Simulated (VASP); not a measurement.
Co:

```
CELL_PARAMETERS angstrom
0.00000 2.46343 2.46343
2.46343 0.00000 2.46343
2.46343 2.46343 0.00000
ATOMIC_POSITIONS crystal
Co 0.12500 0.12500 0.12500
Co 0.87500 0.87500 0.87500
```

| Quantity | Value |
| --- | --- |
| Program | VASP 6.6.1 |
| Task | relaxation of cell and atoms |
| Functional | LDA |
| Potentials or basis | VASP PAW LDA potentials, release 64 (Co_sv) |
| Cutoff | 600 eV |
| k mesh | 11 × 11 × 11 |
| Occupations | fermi-dirac, width 0.1 eV |
| Spin | no spin polarisation |

At the start: pressure -13.7 GPa; volume 14.95 Å³/atom.

Question: Where does the relaxation end?

Answer: Over 4 steps the energy falls by 61.2 meV/atom and the volume is 13.63 Å³/atom (-8.9 %); space group Fd-3m (No. 227, to 0.05 Å).

The path:
```csv
step,energy change (eV),largest force (eV/Å),pressure (GPa),volume (Å³)
1,0.0000,0.0000,-13.74,29.90
2,0.0402,0.0000,22.23,24.69
3,-0.1224,0.0000,-0.41,27.31
4,-0.1225,0.0000,0.02,27.25
```

Final structure:
```yaml
crystal:
  lattice:
    - [0.00000, 2.38845, 2.38845]
    - [2.38845, 0.00000, 2.38845]
    - [2.38845, 2.38845, 0.00000]
  atoms:
    - { symbol: Co, position: [0.12500, 0.12500, 0.12500] }
    - { symbol: Co, position: [0.87500, 0.87500, 0.87500] }
```

Caveat: the run has no spin polarisation.

Run time: the LDA cell relaxation behind this (2 atoms in its input) took 2.5 min (wall time) on one MPI rank of Intel Xeon Platinum 8259CL (Skylake/Cascade Lake). The command was `mpirun -np 1 vasp_std > vasp.out`. The host was shared, so the time is rough.
